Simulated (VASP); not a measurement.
# MnO2 (P-3m1) in VASP: a series of runs

The runs below take MnO2 through single point, relaxation of cell and atoms, with PBE, HF, revPBE+D4, revPBE+D3(BJ).

Everything below comes from runs of VASP 6.6.1. Logs are shortened: lines on timing, memory, paths and dates and some standing lists are left out, and cuts for length are marked.

## 1. The cell of the first run

It takes space group P-3m1 (No. 164, trigonal). Conventional cell: a = 2.857 Å, b = 2.857 Å, c = 4.601 Å, α = 90.00°, β = 90.00°, γ = 120.00°. Within 2.5 Å of Mn (site symmetry -3m) lie 6 O at 1.90 Å. Within 2.6 Å of O (site symmetry 3m) lie 3 Mn at 1.90 Å and 3 O at 2.51 Å.

## 2. Single point, PBE, collinear spin, ferromagnetic start

INCAR reads:

```
SYSTEM = MnO2
PREC = Accurate
ENCUT = 700
EDIFF = 1E-6
ISMEAR = -1
SIGMA = 0.05
LREAL = .False.
LASPH = .True.
NELM = 200
ALGO = Normal
ISIF = 2
LWAVE = .False.
LCHARG = .True.
ISPIN = 2
MAGMOM = -2.09 0 0
LORBIT = 11
LMAXMIX = 4
GGA = PE
LELF = .True.
LVHAR = .True.
NBANDS = 24
GGA_COMPAT = .False.
```

KPOINTS reads:

```
Automatic mesh
0
Gamma
  11 11 6
  0 0 0
```

POSCAR reads:

```
MnO2
1.0
    2.8565781804      0.0000000000      0.0000000000
   -1.4282890902      2.4738692722      0.0000000000
    0.0000000000      0.0000000000      4.6013740589
Mn O
1 2
Direct
    0.0000000000      0.0000000000      0.5000000000
    0.3333333333      0.6666666667      0.7062925700
    0.6666666667      0.3333333333      0.2937074300
```

Potentials or basis: VASP PAW PBE potentials, release 64 (Mn_sv, O).

The run is started by

```bash
cat potpaw_PBE.64/Mn_sv/POTCAR potpaw_PBE.64/O/POTCAR > POTCAR
mpirun -np 1 vasp_std > vasp.out
```

OUTCAR:

```text
SYSTEM = MnO2
   PREC = Accurate
   ENCUT = 700
   EDIFF = 1E-6
   ISMEAR = -1
   LREAL = .False.
   LASPH = .True.
   NELM = 200
   ISIF = 2
   ISPIN = 2
   LORBIT = 11
   GGA = PE

 ion  position               nearest neighbor table
   1  0.000  0.000  0.500-   2 1.90   3 1.90   3 1.90   2 1.90   3 1.90   2 1.90
   2  0.333  0.667  0.706-   1 1.90   1 1.90   1 1.90
   3  0.667  0.333  0.294-   1 1.90   1 1.90   1 1.90

  LATTYP: Found a hexagonal cell.
 ALAT       =     2.8565781804
 C/A-ratio  =     1.6107992739

  Lattice vectors:

 A1 = (   2.8565781804,   0.0000000000,   0.0000000000)
 A2 = (  -1.4282890902,   2.4738692722,   0.0000000000)
 A3 = (   0.0000000000,   0.0000000000,   4.6013740589)

Analysis of symmetry for initial positions (statically):
=====================================================================
 Subroutine PRICEL returns:
 Original cell was already a primitive cell.

 Routine SETGRP: Setting up the symmetry group for a
 hexagonal supercell.

 Subroutine GETGRP returns: Found 12 space group operations
 (whereof 12 operations were pure point group operations)
 out of a pool of 24 trial point group operations.

The static configuration has the point symmetry D_3d.

Analysis of symmetry for dynamics (positions and initial velocities):
=====================================================================
 Subroutine PRICEL returns:
 Original cell was already a primitive cell.

 Routine SETGRP: Setting up the symmetry group for a
 hexagonal supercell.

 Subroutine GETGRP returns: Found 12 space group operations
 (whereof 12 operations were pure point group operations)
 out of a pool of 24 trial point group operations.

The dynamic configuration has the point symmetry D_3d.

Analysis of structural, dynamic, and magnetic symmetry:
=====================================================================
 Subroutine PRICEL returns:
 Original cell was already a primitive cell.

 Routine SETGRP: Setting up the symmetry group for a
 hexagonal supercell.

 Subroutine GETGRP returns: Found 12 space group operations
 (whereof 12 operations were pure point group operations)
 out of a pool of 24 trial point group operations.

The overall configuration has the point symmetry D_3d.

 Subroutine INISYM returns: Found 12 space group operations
 (whereof 12 operations are pure point group operations),
 and found     1 'primitive' translations

[... 120 lines left out ...]
   LORBIT       =     11    0 simple, 1 ext, 2 COOP (PROOUT), +10 PAW based schemes
   GGA     = PE    functional components
   LHFCALC =     F    Hartree Fock is set to
   AEXX    =    0.0000 exact exchange contribution
   IVDW    =     0    specifies the selected vdW correction
   LEPSILON=     F    determine dielectric tensor
   LRPA    =     F    only Hartree local field effects (RPA)
 spin polarized calculation
  energy-cutoff  :      700.00
  volume of cell :       32.52
 maximum number of plane-waves:      1387
 NGX is ok and might be reduce to    28

 number of electron      26.9999998 magnetization      -3.0001101

 Free energy of the ion-electron system (eV)
  ---------------------------------------------------
  ext. energy  EPLUGINS =         0.00000000
  ---------------------------------------------------
  free energy    TOTEN  =       -24.02041236 eV

  energy without entropy =      -24.02040643  energy(sigma->0) =      -24.02040939

 E-fermi :   4.8568     XC(G=0): -10.8454

 val. band max:        4.4251643223   @ k =   0.0909   0.0000   0.5000
 cond. band min:       5.2596826816   @ k =   0.0000   0.0000   0.5000
 fundamental gap:      0.8345183594
 Fermi energy:         4.8568001652

 spin component 1

 k-point     1 :       0.0000    0.0000    0.0000
  band No.  band energies     occupation
      1     -74.0151      1.00000
      2     -42.7798      1.00000
      3     -42.7798      1.00000
      4     -42.6133      1.00000
      5     -15.0784      1.00000
      6     -12.8033      1.00000
[... 637 lines left out ...]
     23      24.0595      0.00000
     24      26.0252      0.00000

 [... further k-points ...]

 spin component 2

 k-point     1 :       0.0000    0.0000    0.0000
  band No.  band energies     occupation
      1     -77.2073      1.00000
      2     -45.8519      1.00000
      3     -45.8442      1.00000
      4     -45.8442      1.00000
      5     -15.2385      1.00000
      6     -12.9172      1.00000
[... 637 lines left out ...]
     23      23.5128      0.00000
     24      25.2736      0.00000

 [... further k-points ...]

------------------------ aborting loop because EDIFF is reached ----------------------------------------

  FORCE on cell =-STRESS in cart. coord.  units (eV):
  Direction    XX          YY          ZZ          XY          YZ          ZX
  --------------------------------------------------------------------------------------
  -------------------------------------------------------------------------------------
  Total        0.9289802      0.9289802      0.7671114     -0.0000000     -0.0000000      0.0000000
  in kB       45.7727114     45.7727114     37.7971127     -0.0000000     -0.0000000      0.0000000
  external PRESSURE =      43.1141785 kB  Pullay stress =       0.0000000 kB

 VOLUME and BASIS-vectors are now :
 -----------------------------------------------------------------------------
  energy-cutoff  :      700.00
  volume of cell :       32.52
      direct lattice vectors                 reciprocal lattice vectors
     2.856578180  0.000000000  0.000000000     0.350069187  0.202112539  0.000000000
    -1.428289090  2.473869272  0.000000000     0.000000000  0.404225078  0.000000000
     0.000000000  0.000000000  4.601374059     0.000000000  0.000000000  0.217326387

 POSITION                                       TOTAL-FORCE (eV/Angst)
 -----------------------------------------------------------------------------------
      0.00000      0.00000      2.30069         0.000000      0.000000     -0.000000
     -0.00000      1.64925      3.24992        -0.000000      0.000000      0.197288
      1.42829      0.82462      1.35146         0.000000      0.000000     -0.197288
 -----------------------------------------------------------------------------------
    total drift:                               -0.000000     -0.000000     -0.000000

  FREE ENERGIE OF THE ION-ELECTRON SYSTEM (eV)
  ---------------------------------------------------
  free  energy   TOTEN  =       -24.0204123555 eV

  energy  without entropy=      -24.0204064290  energy(sigma->0) =      -24.02040939

 total charge

# of ion       s       p       d       tot
------------------------------------------
    1        2.206   6.112   4.458  12.776
    2        1.578   3.424   0.000   5.002
    3        1.578   3.424   0.000   5.002
--------------------------------------------------
tot          5.362  12.960   4.458  22.780

 magnetization (x)

# of ion       s       p       d       tot
------------------------------------------
    1       -0.024  -0.018  -2.681  -2.723
    2       -0.004  -0.041   0.000  -0.044
    3       -0.004  -0.041   0.000  -0.044
--------------------------------------------------
tot         -0.031  -0.099  -2.681  -2.812
```

OSZICAR:

```text
N       E                     dE             d eps       ncg     rms          rms(c)
DAV:   1     0.442317673635E+03    0.44232E+03   -0.17526E+04  8304   0.296E+03
DAV:   2     0.306913133293E+01   -0.43925E+03   -0.41374E+03  8584   0.583E+02
DAV:   3    -0.282483934982E+02   -0.31318E+02   -0.30568E+02 10560   0.166E+02
DAV:   4    -0.312927212450E+02   -0.30443E+01   -0.30177E+01 13920   0.385E+01
DAV:   5    -0.313122035386E+02   -0.19482E-01   -0.19462E-01  9784   0.307E+00    0.281E+01
DAV:   6    -0.312041265891E+02    0.10808E+00   -0.85933E+01 10928   0.117E+02    0.621E+01
DAV:   7    -0.242396749849E+02    0.69645E+01   -0.81385E+01 10896   0.101E+02    0.977E+00
DAV:   8    -0.239888526630E+02    0.25082E+00   -0.23774E+00 12112   0.211E+01    0.668E+00
DAV:   9    -0.240631232653E+02   -0.74271E-01   -0.22163E-01 13440   0.546E+00    0.426E+00
DAV:  10    -0.240269302461E+02    0.36193E-01   -0.79560E-02 12072   0.454E+00    0.199E+00
DAV:  11    -0.240224923367E+02    0.44379E-02   -0.15389E-02 11568   0.206E+00    0.933E-01
DAV:  12    -0.240212117478E+02    0.12806E-02   -0.26718E-03 12824   0.735E-01    0.489E-01
DAV:  13    -0.240205096561E+02    0.70209E-03   -0.14885E-03 12640   0.579E-01    0.232E-01
DAV:  14    -0.240204545515E+02    0.55105E-04   -0.23982E-04 12704   0.181E-01    0.118E-01
DAV:  15    -0.240204112406E+02    0.43311E-04   -0.15880E-04 12992   0.167E-01    0.317E-02
DAV:  16    -0.240204124047E+02   -0.11640E-05   -0.10923E-05 10384   0.277E-02    0.157E-02
DAV:  17    -0.240204123555E+02    0.49190E-07   -0.11428E-06  6400   0.180E-02
   1 F= -.24020412E+02 E0= -.24020409E+02  d E =-.592647E-05  mag=    -2.9999
```

stdout:

```text
POSCAR found type information on POSCAR MnO
 POSCAR found :  2 types and       3 ions
 scaLAPACK will be used
 LDA part: xc-table for (Slater+PW92), standard interpolation
 POSCAR, INCAR and KPOINTS ok, starting setup
 FFT: planning ... GRIDC
 FFT: planning ... GRID_SOFT
 FFT: planning ... GRID
 WAVECAR not read
 entering main loop
```

Run time: 4.4 min. Hardware: 1 thread of Intel Xeon Platinum 8259CL at 2.50GHz (Skylake/Cascade Lake), shared host; peak memory 0.3 GiB.

Results:

| Quantity | Value |
| --- | --- |
| Free energy | -24.0204 eV |
| Pressure | 4.3 GPa |
| Largest force | 0.197 eV/Å |
| Band gap on the k mesh | 0.83 eV (least direct gap 0.89 eV) |
| Net moment | -3.00 μB per cell |
| Site moments | Mn -2.72; O -0.04 μB |
| Valence electrons inside the program's atomic spheres | Mn 12.78; O 5.00 |

Forces in eV/Å, atoms in the order of the input:
```
Mn   0.000  0.000  0.000
O    0.000  0.000  0.197
O    0.000  0.000 -0.197
```

Stress tensor (GPa, compression positive):
```
4.58 0.00 0.00
0.00 4.58 0.00
0.00 0.00 3.78
```

Caveat: the cell stands under pressure; a cell with one magnetic atom can't hold antiferromagnetic order, which such compounds often take. A k mesh can miss the band edges.

## 3. Single point, HF, collinear spin, ferromagnetic start

POSCAR is that of step 2.

INCAR.step1 reads:

```
PREC = Accurate ; ENCUT = 520
EDIFF = 1E-5 ; ISMEAR = -1
SIGMA = 0.05 ; LREAL = False
LASPH = True ; NELM = 150
ALGO = Normal ; ISIF = 2
LWAVE = True ; LCHARG = False
ISPIN = 2 ; MAGMOM = 4 0 0
LORBIT = 11 ; LMAXMIX = 4
GGA = PE ; NBANDS = 24
KPAR = 2
```

INCAR.step2 reads:

```
PREC = Accurate ; ENCUT = 520
EDIFF = 1E-6 ; ISMEAR = -1
SIGMA = 0.05 ; LREAL = False
LASPH = True ; NELM = 150
ALGO = Normal ; ISIF = 2
LWAVE = False ; LCHARG = False
ISPIN = 2 ; MAGMOM = 4 0 0
LORBIT = 11 ; LMAXMIX = 4
GGA = PE ; LHFCALC = True
AEXX = 1.0 ; ALDAC = 0.0
AGGAC = 0.0 ; PRECFOCK = Normal
ISTART = 1 ; NBANDS = 24
KPAR = 2
```

KPOINTS reads:

```
regular mesh
0
Gamma
  6 6 3
```

Potentials or basis: VASP PAW PBE potentials, release 64 (Mn_pv, O).

The run is started by

```bash
cat potpaw_PBE.64/Mn_pv/POTCAR potpaw_PBE.64/O/POTCAR > POTCAR
cp INCAR.step1 INCAR
mpirun -np 2 vasp_std > vasp.out
cp INCAR.step2 INCAR
mpirun -np 2 vasp_std > vasp.out
```

Wall time 61 min (2 MPI ranks of Intel Xeon Platinum 8488C (Sapphire Rapids), shared host); peak memory 0.18 GiB.

The run converged. Its results:

```
Free energy                                           : -64.0667 eV
Pressure                                              : -0.6 GPa
Largest force                                         : 0.911 eV/Å
Band gap on the k mesh                                : 10.01 eV (least direct gap 10.63 eV)
Net moment                                            : 3.00 μB per cell
Site moments                                          : Mn +3.51; O -0.27 μB
Valence electrons inside the program's atomic spheres : Mn 11.46; O 5.17
```

Forces on the atoms (eV/Å):
```
Mn   0.000  0.000  0.000
O    0.000  0.000 -0.911
O    0.000  0.000  0.911
```

Stress tensor (GPa, compression positive):
```
 1.73  0.00  0.00
 0.00  1.73  0.00
 0.00  0.00 -5.31
```

Levels at points of the mesh, in eV from the valence-band top:
Spin up:
```tsv
k point	band 12	band 13	band 14	band 15	band 16	band 17
(0.00, 0.00, 0.00)	-0.54	0.00	0.00	11.88	11.88	17.30
(0.50, 0.00, 0.00)	-3.70	-2.54	-2.29	10.76	12.00	22.40
```
Spin down:
```csv
k point,band 7,band 8,band 9,band 10,band 11,band 12,band 13,band 14,band 15,band 16
"(0.00, 0.00, 0.00)",-6.11,-6.11,-2.40,-2.40,-2.00,14.14,14.14,15.79,16.87,16.87
"(0.50, 0.00, 0.00)",-6.31,-5.11,-4.44,-3.97,-3.65,13.72,15.46,15.51,16.83,17.24
```

Caveat: the k points lie up to 0.46 Å⁻¹ apart; the PAW data sets were made with another functional, which shifts forces and pressure a little; a cell with one magnetic atom can't hold antiferromagnetic order, which such compounds often take.

(Part 1 of 3 ends here.)
